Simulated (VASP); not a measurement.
Here is a VASP 6.6.1 calculation.

The input INCAR:

```
SYSTEM = W
PREC = Accurate ; ENCUT = 500
EDIFF = 1E-6 ; ISMEAR = 0
SIGMA = 0.1 ; LREAL = .FALSE.
LASPH = .TRUE. ; NELM = 120
ALGO = Normal ; ISIF = 2
LWAVE = .FALSE. ; LCHARG = .TRUE.
LELF = .TRUE. ; LVHAR = .TRUE.
NBANDS = 13 ; GGA_COMPAT = .FALSE.
```

File KPOINTS:

```
regular mesh
0
G
  18 18 18
  0 0 0
```

The input POSCAR:

```
W
1.0
    0.0000000000      1.9865030470      1.9865030470
    1.9865030470      0.0000000000      1.9865030470
    1.9865030470      1.9865030470      0.0000000000
W
1
Direct
    0.0000000000      0.0000000000      0.0000000000
```

Potentials or basis: VASP PAW LDA potentials, release 64 (W_sv).

The run is started by

```console
$ cat potpaw_LDA.64/W_sv/POTCAR > POTCAR
$ mpirun -np 1 vasp_std > vasp.out
```

(1) Estimate the pressure.

(2) Predict the band gap on the k mesh.

Results:

(1) 1.8 GPa.

(2) zero (bands 7 and 8 overlap by 4.11 eV).

Caveat: spin-orbit coupling is left out, which moves the levels of the heavy elements.

Time and hardware: the LDA single point behind this took 30 s (wall time) on one MPI rank of Intel Xeon 8481C. The host was shared with other jobs.
